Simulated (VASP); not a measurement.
Ni5C2: single point with optB86b-vdW

System: Ni5C2, a slab with vacuum.

```
Ni C
1.0
     2.49200    0.00000    0.00000
    -1.24600    2.15814    0.00000
     0.00000    0.00000   24.33600
Ni C
5 2
Direct
  0.00000 0.00000 0.26709
  0.33333 0.66667 0.35067
  0.66667 0.33333 0.43425
  0.00000 0.00000 0.51783
  0.33333 0.66667 0.60141
  0.33333 0.66667 0.73291
  0.66667 0.33333 0.73291
```

```yaml
Program: VASP 6.6.1
Task: single point
Functional: optB86b-vdW
Potentials_or_basis: VASP PAW PBE potentials, release 64 (Ni, C)
Cutoff: 520 eV
k_mesh: 12 × 12 × 1
Occupations: fermi-dirac, width 0.05 eV
Spin: collinear spin, ferromagnetic start
Starting_moments: "[1.0, 1.0, 1.0, 1.0, 1.0, 0.0, 0.0] μB"
Further_INCAR_settings: ALGO = Normal; EDIFF = 1e-06; NBANDS = 42
```

```
Largest force                                         : 0.325 eV/Å
Net moment                                            : 3.33 μB per cell
Site moments                                          : Ni +0.67, +0.69, +0.66 (each value once); C -0.00, +0.01 μB
Valence electrons inside the program's atomic spheres : Ni 9.18, 9.31, 9.30, 9.19 (each value once); C 2.61
```

Forces on the atoms (eV/Å):
```
Ni   0.000  0.000  0.325
Ni   0.000  0.000 -0.112
Ni   0.000  0.000  0.006
Ni   0.000  0.000  0.105
Ni   0.000  0.000 -0.289
C    0.000  0.000 -0.041
C    0.000  0.000  0.007
```

Levels at points of the mesh, in eV from the Fermi level:
Spin up:
```csv
k point,band 29,band 30,band 31,band 32,band 33,band 34
"(0.00, 0.00, 0.00)",-0.99,-0.70,-0.70,-0.61,-0.61,-0.32
"(0.50, 0.00, 0.00)",-0.37,0.47,1.34,1.77,2.31,2.61
```
Spin down:
```
           k point  band 24  band 25  band 26  band 27  band 28  band 29
(0.00, 0.00, 0.00)    -0.66    -0.66    -0.56    -0.56    -0.32    -0.32
(0.50, 0.00, 0.00)     0.17     0.22     0.22     0.30     0.42     0.43
```

Wall time 11 min on 1 thread of Intel(R) Xeon(R) 6975P-C (Granite Rapids) (shared host), peak memory 0.8 GiB.

Caveat: the PAW data sets were made with another functional, which shifts forces and pressure a little.
